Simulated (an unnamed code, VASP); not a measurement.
# One calculation of ZrC, two programs

Contents of INCAR:

```
PREC = Accurate ; ENCUT = 520
EDIFF = 1E-6 ; ISMEAR = 0
SIGMA = 0.05 ; LREAL = F
LASPH = T ; NELM = 100
ALGO = Fast ; ISIF = 2
LWAVE = F ; LCHARG = F
GGA = PE ; NBANDS = 24
```

Contents of KPOINTS:

```
Automatic mesh
0
Gamma
  12 12 6
```

The input POSCAR:

```
ZrC
1.0
    3.8868520451      0.0000000000      0.0000000000
   -1.9434260226      3.3324514857      0.0000000000
    0.0000000000      0.0000000000      4.7180910788
Zr C
2 2
Direct
    0.6666666667      0.3333333333      0.0681625387
    0.3333333333      0.6666666667      0.5681625387
    0.6666666667      0.3333333333      0.5570374613
    0.3333333333      0.6666666667      0.0570374613
```

Input for the unnamed code:

```yaml
crystal:
  lattice:
    - [3.8868520451, 0.0, 0.0]
    - [-1.9434260226, 3.3324514857, 0.0]
    - [0.0, 0.0, 4.7180910788]
  atoms:
    - { symbol: Zr, position: [0.6666666667, 0.3333333333, 0.0681625387] }
    - { symbol: Zr, position: [0.3333333333, 0.6666666667, 0.5681625387] }
    - { symbol: C, position: [0.6666666667, 0.3333333333, 0.5570374613] }
    - { symbol: C, position: [0.3333333333, 0.6666666667, 0.0570374613] }
basis:
  ecutwfc: 420
  ecutrho_ratio: 4
kpoints:
  mp_grid: { grid: [12, 12, 6] }
hamiltonian:
  xc: pbe
scf:
  occupations: { method: gaussian, width: 0.05 }
output:
  forces: true
  stress: true
  eigenvalues: true
```

Change from the starting cell: strain e2 = -0.01, atoms carried along.

Alike in both runs: task single point; functional PBE; k mesh 12 × 12 × 6; occupations gaussian, width 0.05 eV; no spin polarisation.

```csv
,VASP,unnamed code
version,VASP 6.6.1,unnamed code
potentials or method,"VASP PAW PBE potentials, release 64 (Zr_sv, C)","scalar-relativistic, plane waves, PAW"
plane-wave cutoff (eV),520,420
valence electrons in the cell,32,32
```

The unnamed code gave:

```
gap on the k mesh at the Fermi level (eV)                     : none
pressure (GPa)                                                : 1.7
traceless stress, the component that is largest in VASP (GPa) : 1.07
rms of the force components (eV/Å)                            : 0.059
```

Estimate VASP's values.

gap on the k mesh at the Fermi level (eV): none; pressure (GPa): 1.9; traceless stress, the component that is largest in VASP (GPa): 1.06; rms of the force components (eV/Å): 0.060.

Atom by atom the forces differ by 0.001 eV/Å (rms over components). A gap of «none» marks a metal or a gap that the smearing closes.

Run times:

|  | unnamed code | VASP |
| --- | --- | --- |
| wall time | 10 s | not given |
| run on | 2 threads | 1 core |
| processor | Arm Neoverse V2 | virtual AMD Turin |
| launch command | `dft run input.yaml --threads 2 --pin off --max-ram 2662MiB --backend cpu --events-out ev --progress --plain --runs-dir out` | `mpirun -np 1 vasp_std > vasp.out` |

Each time is that of a single run on a host shared with other jobs, which can slow it. A run may also have computed things that aren't shown. The unnamed code was a development build. These times show the scale of the cost.
